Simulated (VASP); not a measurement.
BiIr, 2 atoms in the cell. Symmetry: Fm-3m, No. 225, cubic system. The conventional cell has a = 5.466 Å, b = 5.466 Å, c = 5.466 Å, α = 90.00°, β = 90.00°, γ = 90.00°. Within 3.6 Å of Ir (site symmetry m-3m) lie 6 Bi at 2.73 Å. Within 3.6 Å of Bi (site symmetry m-3m) lie 6 Ir at 2.73 Å. 

```yaml
Program: VASP 6.6.1
Task: single point
Functional: PBEsol
Potentials_or_basis: VASP PAW PBE potentials, release 64 (Ir, Bi_d)
Cutoff: 520 eV
k_mesh: 10 × 10 × 10
Occupations: gaussian, width 0.05 eV
Spin: no spin polarisation
Dipole_correction: no
Further_INCAR_settings: ALGO = Normal; EDIFF = 1e-07; NBANDS = 19
```

Potentials or basis: VASP PAW PBE potentials, release 64 (Ir, Bi_d).

The run is started by

```console
$ cat potpaw_PBE.64/Ir/POTCAR potpaw_PBE.64/Bi_d/POTCAR > POTCAR
$ mpirun -np 1 vasp_std > vasp.out
```

Hardware: 1 thread of Intel(R) Xeon(R) 6975P-C (Granite Rapids), with other jobs on the host.

Problem. How long does it take, and how much memory?

Solution. Run time: 18 s on 1 thread of Intel(R) Xeon(R) 6975P-C (Granite Rapids) (shared host), peak memory 0.19 GiB. Counts: scf iterations 13, k points 47.
